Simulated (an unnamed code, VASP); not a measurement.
## One calculation of SrCaTe2, two programs

```xyz
4
Lattice="2.3359 1.3486 7.6338 -2.3359 1.3486 7.6338 0.0000 -2.6972 7.6338" Properties=species:S:1:pos:R:3 pbc="T T T"
Ca    2.3359    1.3486    7.6338
Sr    0.0000    0.0000   11.4507
Te    0.0000    0.0000    5.8228
Te    0.0000    0.0000   17.0787
```

Alike in both runs: task single point; functional r2SCAN; k mesh 6 × 6 × 6; no spin polarisation.

```csv
,VASP,unnamed code
version,VASP 6.6.1,unnamed code
potentials or method,"VASP PAW PBE potentials, release 64 (Ca_sv, Sr_sv, Te)","plane waves, PAW"
plane-wave cutoff (eV),520,500
occupations,"gaussian, width 0.01 eV",fixed
valence electrons in the cell,32,52
```

```csv
,VASP,unnamed code,unnamed code less VASP
gap on the k mesh at the Fermi level (eV),2.10,2.12,+0.017
pressure (GPa),-0.9,-1.0,-0.11
rms of the force components (eV/Å),0.006,0.004,-0.0017
```

VASP's potentials were made for PBE, not for r2SCAN. Atom by atom the forces differ by 0.002 eV/Å (rms over components). VASP's potentials hold 32 valence electrons a cell and the unnamed code's 52, so a difference there can come from the potentials and not from the codes.

Neither program's run includes spin-orbit coupling.

Time and hardware:

- unnamed code: 10 s of wall time on 2 threads of an Arm Neoverse V1, started by `dft run input.yaml --threads 2 --pin off --max-ram 2764MiB --backend cpu --events-out ev --progress --plain --runs-dir out`.

Each run was timed once on a host shared with other jobs, which can slow it. A run may also have computed things that aren't shown. The unnamed code was a development build.
